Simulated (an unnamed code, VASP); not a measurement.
**One calculation of InSb, two programs**

```
In Sb
1.0
    -0.02649    3.28471    3.31120
     3.28471   -0.02649    3.31120
     3.25823    3.25823    0.00000
In Sb
1 1
Direct
  0.99875 0.99875 0.00125
  0.25125 0.25125 0.24875
```

Alike in both runs: task single point; functional r2SCAN; k mesh 10 × 10 × 10; occupations gaussian, width 0.01 eV; no spin polarisation.

```csv
,VASP,unnamed code
version,VASP 6.6.1,unnamed code
potentials or method,"VASP PAW PBE potentials, release 64 (In_d, Sb)","scalar-relativistic, plane waves, PAW"
plane-wave cutoff (eV),550,500
valence electrons in the cell,18,28
```

|  | VASP | unnamed code | unnamed code less VASP |
| --- | --- | --- | --- |
| gap on the k mesh at the Fermi level (eV) | 0.08 | 0.07 | -0.001 |
| least direct gap on the mesh (eV) | 0.08 | 0.07 | -0.001 |

VASP's potentials were made for PBE, not for r2SCAN. The functional is the same, so the differences come from potentials, cutoffs and numerics. VASP's potentials hold 18 valence electrons a cell and the unnamed code's 28, so a difference there can come from the potentials and not from the codes.

Spin-orbit coupling is off throughout.

Cost of the runs:

|  | VASP | unnamed code |
| --- | --- | --- |
| wall time | not given | 23 s |
| run on | 1 core | 4 threads |
| processor | virtual AMD Turin | AMD EPYC 7R43 (Zen 3) |
| launch command | `mpirun -np 1 vasp_std > vasp.out` | `dft run input.yaml --threads 4 --pin off --max-ram 10240MiB --backend cpu --events-out ev --progress --plain --runs-dir out` |

Each run was timed once on a host shared with other jobs, which can slow it. A time includes anything else that the run computed. The unnamed code was a development build. These times show the scale of the cost.
